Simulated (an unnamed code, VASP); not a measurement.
# Two plane-wave programs on K2BF6

```xyz
9
Lattice="0.0000 4.0134 4.0134 4.0134 0.0000 4.0134 4.0134 4.0134 0.0000" Properties=species:S:1:pos:R:3 pbc="T T T"
F     1.6595    4.0134    4.0134
F     4.0134    1.6595    4.0134
F     6.3672    4.0134    4.0134
F     4.0134    6.3672    4.0134
F     4.0134    4.0134    1.6595
F     4.0134    4.0134    6.3672
B     0.0000    0.0000    0.0000
K     2.0067    2.0067    2.0067
K     6.0201    6.0201    6.0201
```

Alike in both runs: task single point; functional PBE; k mesh 4 × 4 × 4; occupations fermi-dirac, width 0.0119 eV; no spin polarisation.

|  | VASP | unnamed code |
| --- | --- | --- |
| version | VASP 6.6.1 | unnamed code |
| potentials or method | VASP PAW PBE potentials, release 64 (F, B, K_sv) | PAW plane waves |
| plane-wave cutoff (eV) | 600 | 420 |
| valence electrons in the cell | 63 | 63 |

```csv
,VASP,unnamed code,unnamed code less VASP
gap on the k mesh at the Fermi level (eV),none,none,-
pressure (GPa),-2.6,-2.6,+0.06
rms of the force components (eV/Å),0.373,0.395,+0.0216
```

Atom by atom the forces differ by 0.022 eV/Å (rms over components). A gap of «none» marks a metal or a gap that the smearing closes. The functional is the same, so the differences come from potentials, cutoffs and numerics.

Run times:

- unnamed code: 2.9 s of wall time on 1 thread of an Arm Neoverse V2, started by `dft run input.yaml --threads 1 --pin off --max-ram 2560MiB --backend cpu --events-out ev --progress --plain --runs-dir out`.

Each run was timed once on a host shared with other jobs, which can slow it. A run may also have computed things that aren't shown. The unnamed code was a development build. These times show the scale of the cost.
